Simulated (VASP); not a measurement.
BiAu, 2 atoms in the cell. The typed cell holds 2 atoms: a = 3.078 Å, b = 3.059 Å, c = 5.565 Å, α = 90.77°, β = 90.79°, γ = 89.10°.  This cell differs from its parent crystal: atoms moved at random and the cell strained at random.

- Program: VASP 6.6.1
- Task: single point
- Functional: PBE
- Potentials or basis: VASP PAW PBE potentials, release 64 (Bi_d, Au)
- Cutoff: 500 eV
- k mesh: 12 × 12 × 8
- Occupations: gaussian, width 0.1 eV
- Spin: no spin polarisation
- Dipole correction: no
- Further INCAR settings: ALGO = Normal; EDIFF = 1e-06; NBANDS = 20

Potentials or basis: VASP PAW PBE potentials, release 64 (Bi_d, Au).

Launch:

```console
$ cat potpaw_PBE.64/Bi_d/POTCAR potpaw_PBE.64/Au/POTCAR > POTCAR
$ mpirun -np 1 vasp_std > vasp.out
```

Hardware: 1 thread of Intel Xeon 8259CL (shared host).

**Question.** How long does it take, and how much memory?

**Answer.** It took 8.7 min on 1 thread of Intel Xeon 8259CL, with other jobs on the host, peak memory 0.63 GiB. Counts: scf iterations 12, k points 580.
